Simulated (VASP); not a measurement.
Runs of VASP 6.6.1 on Al2Cu. The structure is that of space group P4/mmm (No. 123), or close to it. The cells are those of the table. 

| task | cell | k mesh | cutoff (eV) | smearing | gap on the mesh (eV) | pressure (GPa) |
| --- | --- | --- | --- | --- | --- | --- |
| relaxation of cell and atoms | relaxed from a = 4.105, b = 4.105, c = 2.891 Å, 3 atoms | 10 × 10 × 14 | 600 | gaussian 0.1 eV | none | 0.0 |
| single point | a = 4.042, b = 4.042, c = 2.822 Å, 3 atoms | 10 × 10 × 14 | 520 | gaussian 0.1 eV | none | 0.2 |
| single point | a = 4.047, b = 4.047, c = 2.820 Å, 3 atoms | 10 × 10 × 14 | 520 | fermi-dirac 0.15 eV | none | 0.3 |
| single point | a = 4.105, b = 4.105, c = 2.891 Å, 3 atoms | 4 × 4 × 6 | 520 | gaussian 0.1 eV | none | (a) |

Alike in all rows: level LDA; potentials or basis VASP PAW LDA potentials, release 64 (Al, Cu); no spin polarisation.

Q: Estimate the missing entries.

A: (a) -4.6.

Caveats: some runs use coarse meshes; the highest band is partly filled, so the run has too few bands (at least some runs).

A gap of «none» marks levels without a gap at the run's occupations.

Wall times with 3 atoms in the input: LDA single point (3 runs), 9.3 to 54 s each; LDA cell relaxation, 8.1 min. They ran on one MPI rank of Intel Xeon 6975P-C (Granite Rapids). Launch command: `mpirun -np 1 vasp_std > vasp.out`. The times give a sense of scale, and aren't a controlled comparison. The hosts were shared with other jobs.
